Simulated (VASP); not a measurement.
# B3N (P-3m1) in VASP: a series of runs

The runs below take B3N through single point, with PBE.

Program: VASP 6.6.1. These are calculated values, not measurements. Logs are shortened: lines on timing, memory, paths and dates and some standing lists are left out, and cuts for length are marked.

### 1 The cell of the first run

Symmetry: P-3m1, No. 164, trigonal system. Conventional cell: a = 4.223 Å, b = 4.223 Å, c = 4.749 Å, α = 90.00°, β = 90.00°, γ = 120.00°. Within 2.0 Å of B (site symmetry m) lie 1 N at 1.47 Å and 4 B at 1.77 Å. Within 2.0 Å of N (site symmetry 3m) lie 3 B at 1.47 Å.

### 2 Single point, PBE

File INCAR:

```
SYSTEM = B3N
ALGO = Normal
EDIFF = 1E-6
ENCUT = 600
GGA = PE
GGA_COMPAT = .FALSE.
ISIF = 2
ISMEAR = 0
LASPH = .TRUE.
LCHARG = .FALSE.
LREAL = .FALSE.
LWAVE = .FALSE.
NBANDS = 24
NELM = 120
PREC = Accurate
SIGMA = 0.2
```

File KPOINTS:

```
k-points
0
G
  4 4 4
  0 0 0
```

File POSCAR:

```
B3N
1.0
    4.2228009114      0.0000000000      0.0000000000
   -2.1114004557      3.6570528644      0.0000000000
    0.0000000000      0.0000000000      4.7489906109
B N
6 2
Direct
    0.1393371468      0.2786742936      0.1523401901
    0.7213257064      0.8606628532      0.1523401901
    0.1393371468      0.8606628532      0.1523401901
    0.8606628532      0.1393371468      0.8476598099
    0.8606628532      0.7213257064      0.8476598099
    0.2786742936      0.1393371468      0.8476598099
    0.3333333333      0.6666666667      0.2339472361
    0.6666666667      0.3333333333      0.7660527639
```

Potentials or basis: VASP PAW PBE potentials, release 64 (B, N).

Run with:

```console
$ cat potpaw_PBE.64/B/POTCAR potpaw_PBE.64/N/POTCAR > POTCAR
$ mpirun -np 1 vasp_std > vasp.out
```

OUTCAR:

```text
SYSTEM = B3N
   EDIFF = 1E-6
   ENCUT = 600
   GGA = PE
   ISIF = 2
   ISMEAR = 0
   LASPH = .TRUE.
   LREAL = .FALSE.
   NELM = 120
   PREC = Accurate

 ion  position               nearest neighbor table
   1  0.139  0.279  0.152-   7 1.47   3 1.77   2 1.77   6 1.77   4 1.77
   2  0.721  0.861  0.152-   7 1.47   3 1.77   1 1.77   5 1.77   4 1.77
   3  0.139  0.861  0.152-   7 1.47   2 1.77   1 1.77   5 1.77   6 1.77
   4  0.861  0.139  0.848-   8 1.47   6 1.77   5 1.77   1 1.77   2 1.77
   5  0.861  0.721  0.848-   8 1.47   6 1.77   4 1.77   2 1.77   3 1.77
   6  0.279  0.139  0.848-   8 1.47   4 1.77   5 1.77   1 1.77   3 1.77
   7  0.333  0.667  0.234-   3 1.47   2 1.47   1 1.47
   8  0.667  0.333  0.766-   4 1.47   6 1.47   5 1.47

  LATTYP: Found a hexagonal cell.
 ALAT       =     4.2228009114
 C/A-ratio  =     1.1246067978

  Lattice vectors:

 A1 = (   4.2228009114,   0.0000000000,   0.0000000000)
 A2 = (  -2.1114004557,   3.6570528644,   0.0000000000)
 A3 = (   0.0000000000,   0.0000000000,   4.7489906109)

Analysis of symmetry for initial positions (statically):
=====================================================================
 Subroutine PRICEL returns:
 Original cell was already a primitive cell.

 Routine SETGRP: Setting up the symmetry group for a
 hexagonal supercell.

 Subroutine GETGRP returns: Found 12 space group operations
 (whereof 12 operations were pure point group operations)
 out of a pool of 24 trial point group operations.

The static configuration has the point symmetry D_3d.

Analysis of symmetry for dynamics (positions and initial velocities):
=====================================================================
 Subroutine PRICEL returns:
 Original cell was already a primitive cell.

 Routine SETGRP: Setting up the symmetry group for a
 hexagonal supercell.

 Subroutine GETGRP returns: Found 12 space group operations
 (whereof 12 operations were pure point group operations)
 out of a pool of 24 trial point group operations.

The dynamic configuration has the point symmetry D_3d.

 Subroutine INISYM returns: Found 12 space group operations
 (whereof 12 operations are pure point group operations),
 and found     1 'primitive' translations

----------------------------------------------------------------------------------------

                                     Primitive cell

  volume of cell :      73.3387

  direct lattice vectors                    reciprocal lattice vectors
     4.222800911  0.000000000  0.000000000     0.236809649  0.136722114  0.000000000
    -2.111400456  3.657052864  0.000000000     0.000000000  0.273444229  0.000000000
     0.000000000  0.000000000  4.748990611     0.000000000  0.000000000  0.210571063

  length of vectors
     4.222800911  4.222800911  4.748990611     0.273444229  0.273444229  0.210571063

  position of ions in fractional coordinates (direct lattice)
     0.139337147  0.278674294  0.152340190
     0.721325706  0.860662853  0.152340190
     0.139337147  0.860662853  0.152340190
     0.860662853  0.139337147  0.847659810
     0.860662853  0.721325706  0.847659810
     0.278674294  0.139337147  0.847659810
     0.333333333  0.666666667  0.233947236
     0.666666667  0.333333333  0.766052764

  ion indices of the primitive-cell ions
   primitive index   ion index
                 1           1
                 2           2
                 3           3
                 4           4
                 5           5
                 6           6
                 7           7
                 8           8

----------------------------------------------------------------------------------------

 KPOINTS: k-points

Automatic generation of k-mesh.
 Grid dimensions read from file:
 generate k-points for:    4    4    4

 Generating k-lattice:

  Cartesian coordinates                     Fractional coordinates (reciprocal lattice)
     0.059202412  0.034180529  0.000000000     0.250000000  0.000000000  0.000000000
     0.000000000  0.068361057  0.000000000     0.000000000  0.250000000  0.000000000
     0.000000000  0.000000000  0.052642766     0.000000000  0.000000000  0.250000000

  Length of vectors
     0.068361057  0.068361057  0.052642766

  Shift w.r.t. Gamma in fractional coordinates (k-lattice)
     0.000000000  0.000000000  0.000000000

 Subroutine IBZKPT returns following result:
 ===========================================

 Found     13 irreducible k-points:

 Following reciprocal coordinates:
            Coordinates               Weight
  0.000000  0.000000  0.000000      1.000000
  0.250000 -0.000000  0.000000      6.000000
  0.500000 -0.000000  0.000000      3.000000
  0.250000  0.250000  0.000000      6.000000
  0.000000  0.000000  0.250000      2.000000
  0.250000 -0.000000  0.250000      6.000000
  0.000000  0.250000  0.250000      6.000000
  0.500000 -0.000000  0.250000      6.000000
  0.250000  0.250000  0.250000     12.000000
  0.000000  0.000000  0.500000      1.000000
  0.250000 -0.000000  0.500000      6.000000
  0.500000 -0.000000  0.500000      3.000000
  0.250000  0.250000  0.500000      6.000000
   k-points           NKPTS =     13   k-points in BZ     NKDIM =     13   number of bands    NBANDS=     24
   number of dos      NEDOS =    301   number of ions     NIONS =      8
   total plane-waves  NPLWV =  51840
   dimension x,y,z NGX =    36 NGY =   36 NGZ =   40
   dimension x,y,z NGXF=    72 NGYF=   72 NGZF=   80
   ions per type =               6   2
   NGX,Y,Z   is equivalent  to a cutoff of  14.17, 14.17, 14.00 a.u.
   NGXF,Y,Z  is equivalent  to a cutoff of  28.35, 28.35, 28.01 a.u.
 SYSTEM =  B3N
   PREC   = accura    normal or accurate (medium, high low for compatibility)
   ISTART =      0    job   : 0-new  1-cont  2-samecut
   ICHARG =      2    charge: 1-file 2-atom 10-const
   ISPIN  =      1    spin polarized calculation?
   LNONCOLLINEAR =      F non collinear calculations
   LSORBIT =      F    spin-orbit coupling
   LASPH  =      T    aspherical Exc in radial PAW
   ENCUT  =  600.0 eV  44.10 Ry    6.64 a.u.   8.43  8.43  9.48*2*pi/ulx,y,z
   NELM   =    120;   NELMIN=  2; NELMDL= -5     # of ELM steps
   EDIFF  = 0.1E-05   stopping-criterion for ELM
   LREAL  =      F    real-space projection
   EDIFFG = 0.1E-04   stopping-criterion for IOM
   NSW    =      0    number of steps for IOM
   IBRION =     -1    ionic relax: 0-MD 1-quasi-New 2-CG
   NFREE  =      0    steps in history (QN), initial steepest desc. (CG)
   ISIF   =      2    stress and relaxation
   ISYM   =      2    0-nonsym 1-usesym 2-fastsym
   POTIM  = 0.5000    time-step for ionic-motion
   TEBEG  =    0.0;   TEEND  =   0.0 temperature during run
   PSTRESS=    0.0 pullay stress
   NELECT =      28.0000    total number of electrons
   NUPDOWN=      -1.0000    fix difference up-down
   EMIN   =  10.00;   EMAX   =-10.00  energy-range for DOS
   EFERMI =   0.00;   METHOD = LEGACY
   ISMEAR =     0;   SIGMA  =   0.20  broadening in eV -4-tet -1-fermi 0-gaus
   EFERMI_NEDOS =   21; number of points for ismear=-14 and -15
   IALGO  =     38    algorithm
   IMIX   =      4    mixing-type and parameters
     AMIX     =   0.40;   BMIX     =  1.00
     AMIX_MAG =   1.60;   BMIX_MAG =  1.00
  volume/ion in A,a.u.               =       9.17        61.86
  Fermi-wavevector in a.u.,A,eV,Ry     =   1.187635  2.244305 19.190715  1.410478
  Thomas-Fermi vector in A             =   2.323782
   LORBIT       =      0    0 simple, 1 ext, 2 COOP (PROOUT), +10 PAW based schemes
   GGA     = PE    functional components
   LHFCALC =     F    Hartree Fock is set to
   AEXX    =    0.0000 exact exchange contribution
   IVDW    =     0    specifies the selected vdW correction
   LEPSILON=     F    determine dielectric tensor
   LRPA    =     F    only Hartree local field effects (RPA)
 non-spin polarized calculation
 Gauss-broadening in eV      SIGMA  =   0.20
  energy-cutoff  :      600.00
  volume of cell :       73.34
 maximum number of plane-waves:      2478
 NGX is ok and might be reduce to    36

 number of electron      28.0000000 magnetization

 Free energy of the ion-electron system (eV)
  ---------------------------------------------------
  ext. energy  EPLUGINS =         0.00000000
  ---------------------------------------------------
  free energy    TOTEN  =       -57.00213193 eV

  energy without entropy =      -56.93270978  energy(sigma->0) =      -56.96742086

 E-fermi :   3.1368     XC(G=0): -10.1210

 val. band max:        3.1039363042   @ k =   0.2500   0.2500   0.0000
 cond. band min:       3.2154822348   @ k =   0.5000  -0.0000   0.2500
 fundamental gap:      0.1115459306
 Fermi energy:         3.1368212192

 k-point     1 :       0.0000    0.0000    0.0000
  band No.  band energies     occupation
      1     -14.5053      2.00000
      2     -13.1118      2.00000
      3      -9.7309      2.00000
      4      -4.2992      2.00000
      5      -4.2992      2.00000
      6      -3.7136      2.00000
[... 16 lines left out ...]
     23      14.1938      0.00000
     24      14.1938      0.00000

 k-point     2 :       0.2500   -0.0000    0.0000
  band No.  band energies     occupation
      1     -14.2460      2.00000
      2     -13.2049      2.00000
      3     -10.0260      2.00000
      4      -5.1191      2.00000
      5      -5.0668      2.00000
      6      -3.5550      2.00000
[... 16 lines left out ...]
     23      13.2281      0.00000
     24      13.8766      0.00000

 k-point     3 :       0.5000   -0.0000    0.0000
  band No.  band energies     occupation
      1     -13.8130      2.00000
      2     -13.4534      2.00000
      3     -10.3664      2.00000
      4      -5.4626      2.00000
      5      -5.1842      2.00000
      6      -4.1506      2.00000
[... 16 lines left out ...]
     23      14.1927      0.00000
     24      14.2527      0.00000

 k-point     4 :       0.2500    0.2500    0.0000
  band No.  band energies     occupation
      1     -13.8519      2.00000
      2     -13.4008      2.00000
      3     -10.3914      2.00000
      4      -5.4935      2.00000
      5      -5.0891      2.00000
      6      -3.9471      2.00000
[... 16 lines left out ...]
     23      13.2010      0.00000
     24      13.3823      0.00000

 k-point     5 :       0.0000    0.0000    0.2500
  band No.  band energies     occupation
      1     -14.4324      2.00000
      2     -13.2034      2.00000
      3      -9.7241      2.00000
      4      -4.2481      2.00000
      5      -4.2481      2.00000
      6      -3.7620      2.00000
[... 16 lines left out ...]
     23      12.7261      0.00000
     24      14.0075      0.00000

 k-point     6 :       0.2500   -0.0000    0.2500
  band No.  band energies     occupation
      1     -14.1846      2.00000
      2     -13.2666      2.00000
      3     -10.0077      2.00000
      4      -5.3487      2.00000
      5      -4.9888      2.00000
      6      -3.5184      2.00000
[... 16 lines left out ...]
     23      13.0451      0.00000
     24      13.9321      0.00000
[... 82 lines left out ...]
 k-point    10 :       0.0000    0.0000    0.5000
  band No.  band energies     occupation
      1     -14.3469      2.00000
      2     -13.3077      2.00000
      3      -9.7174      2.00000
      4      -4.1923      2.00000
      5      -4.1923      2.00000
      6      -4.0627      2.00000
[... 16 lines left out ...]
     23      12.6343      0.00000
     24      14.0122      0.00000

 k-point    11 :       0.2500   -0.0000    0.5000
  band No.  band energies     occupation
      1     -14.1138      2.00000
      2     -13.3366      2.00000
      3      -9.9985      2.00000
      4      -5.3820      2.00000
      5      -4.9118      2.00000
      6      -3.7496      2.00000
[... 16 lines left out ...]
     23      12.7260      0.00000
     24      13.4317      0.00000

 k-point    12 :       0.5000   -0.0000    0.5000
  band No.  band energies     occupation
      1     -13.7435      2.00000
      2     -13.4803      2.00000
      3     -10.3190      2.00000
      4      -5.6986      2.00000
      5      -5.2943      2.00000
      6      -4.2575      2.00000
[... 16 lines left out ...]
     23      12.1812      0.00000
     24      14.2532      0.00000

 k-point    13 :       0.2500    0.2500    0.5000
  band No.  band energies     occupation
      1     -13.7761      2.00000
      2     -13.4411      2.00000
      3     -10.3232      2.00000
      4      -5.7088      2.00000
      5      -5.2276      2.00000
      6      -4.5433      2.00000
[... 16 lines left out ...]
     23      12.9661      0.00000
     24      13.1307      0.00000

------------------------ aborting loop because EDIFF is reached ----------------------------------------

  FORCE on cell =-STRESS in cart. coord.  units (eV):
  Direction    XX          YY          ZZ          XY          YZ          ZX
  --------------------------------------------------------------------------------------
  -------------------------------------------------------------------------------------
  Total       -0.0549855     -0.0549855      0.2737575      0.0000000      0.0000000      0.0000000
  in kB       -1.2012276     -1.2012276      5.9805815      0.0000000      0.0000000      0.0000000
  external PRESSURE =       1.1927087 kB  Pullay stress =       0.0000000 kB

 VOLUME and BASIS-vectors are now :
 -----------------------------------------------------------------------------
  energy-cutoff  :      600.00
  volume of cell :       73.34
      direct lattice vectors                 reciprocal lattice vectors
     4.222800911  0.000000000  0.000000000     0.236809649  0.136722114  0.000000000
    -2.111400456  3.657052864  0.000000000     0.000000000  0.273444229  0.000000000
     0.000000000  0.000000000  4.748990611     0.000000000  0.000000000  0.210571063

 POSITION                                       TOTAL-FORCE (eV/Angst)
 -----------------------------------------------------------------------------------
      0.00000      1.01913      0.72346         0.000000     -0.015839      0.009287
      1.22881      3.14749      0.72346         0.013717      0.007919      0.009287
     -1.22881      3.14749      0.72346        -0.013717      0.007919      0.009287
      3.34021      0.50956      4.02553         0.013717     -0.007919     -0.009287
      2.11140      2.63793      4.02553        -0.000000      0.015839     -0.009287
      0.88259      0.50956      4.02553        -0.013717     -0.007919     -0.009287
     -0.00000      2.43804      1.11101         0.000000      0.000000      0.006929
      2.11140      1.21902      3.63798        -0.000000      0.000000     -0.006929
 -----------------------------------------------------------------------------------
    total drift:                                0.000000      0.000000      0.000000

  FREE ENERGIE OF THE ION-ELECTRON SYSTEM (eV)
  ---------------------------------------------------
  free  energy   TOTEN  =       -57.0021319279 eV

  energy  without entropy=      -56.9327097832  energy(sigma->0) =      -56.96742086
```

Wall time 30 s (1 thread of Intel Xeon 8481C, shared host); peak memory 0.22 GiB.

What came out:

```
Free energy            : -57.0021 eV
Pressure               : 0.1 GPa
Largest force          : 0.018 eV/Å
Band gap on the k mesh : zero (bands 14 and 15 overlap by 0.21 eV)
```

Forces in eV/Å, atoms in the order of the input:
```
B    0.000 -0.016  0.009
B    0.014  0.008  0.009
B   -0.014  0.008  0.009
B    0.014 -0.008 -0.009
B    0.000  0.016 -0.009
B   -0.014 -0.008 -0.009
N    0.000  0.000  0.007
N    0.000  0.000 -0.007
```

Caveat: the k points lie up to 0.43 Å⁻¹ apart; semilocal functionals underestimate gaps, and a narrow one can read as zero.

### 3 Single point, PBE

File INCAR:

```
ALGO = Normal
EDIFF = 1E-6
ENCUT = 600
GGA = PE
GGA_COMPAT = False
ISIF = 2
ISMEAR = 0
LASPH = True
LCHARG = False
LREAL = False
LWAVE = False
NBANDS = 24
NELM = 120
PREC = Accurate
SIGMA = 0.1
```

File KPOINTS:

```
k-points
0
Gamma
  6 6 4
```

POSCAR is that of step 2.

Potentials or basis: VASP PAW PBE potentials, release 64 (B, N).

Run with:

```console
$ cat potpaw_PBE.64/B/POTCAR potpaw_PBE.64/N/POTCAR > POTCAR
$ mpirun -np 1 vasp_std > vasp.out
```

It took 39 s on 1 thread of Intel Xeon 8481C, shared host; peak memory 0.22 GiB.

It converged, with:

```yaml
Free_energy: -56.9598 eV
Pressure: -0.1 GPa
Largest_force: 0.057 eV/Å
Band_gap_on_the_k_mesh: zero (bands 14 and 15 overlap by 0.67 eV)
```

Forces in eV/Å, atoms in the order of the input:
```
B    0.000 -0.015  0.055
B    0.013  0.008  0.055
B   -0.013  0.008  0.055
B    0.013 -0.008 -0.055
B    0.000  0.015 -0.055
B   -0.013 -0.008 -0.055
N    0.000  0.000 -0.003
N    0.000  0.000  0.003
```

Stress tensor (GPa, compression positive):
```
 0.09  0.00  0.00
 0.00  0.09  0.00
 0.00  0.00 -0.37
```

Levels at points of the mesh, in eV from the Fermi level:
```tsv
k point	band 11	band 12	band 13	band 14	band 15	band 16	band 17	band 18
(0.00, 0.00, 0.00)	-4.51	-1.70	-0.95	-0.95	0.92	3.99	4.82	4.82
(0.50, 0.00, 0.00)	-3.04	-1.85	-1.36	-0.24	-0.06	4.25	5.82	6.30
(0.00, 0.00, 0.50)	-4.57	-2.14	-1.43	-1.43	1.54	5.38	6.41	6.41
(0.50, 0.00, 0.50)	-3.02	-1.25	-0.44	-0.28	0.45	5.12	5.81	6.06
```

Caveat: semilocal functionals underestimate gaps, and a narrow one can read as zero.

The gap in the log of VASP goes by the Fermi energy; the results here count the filled bands.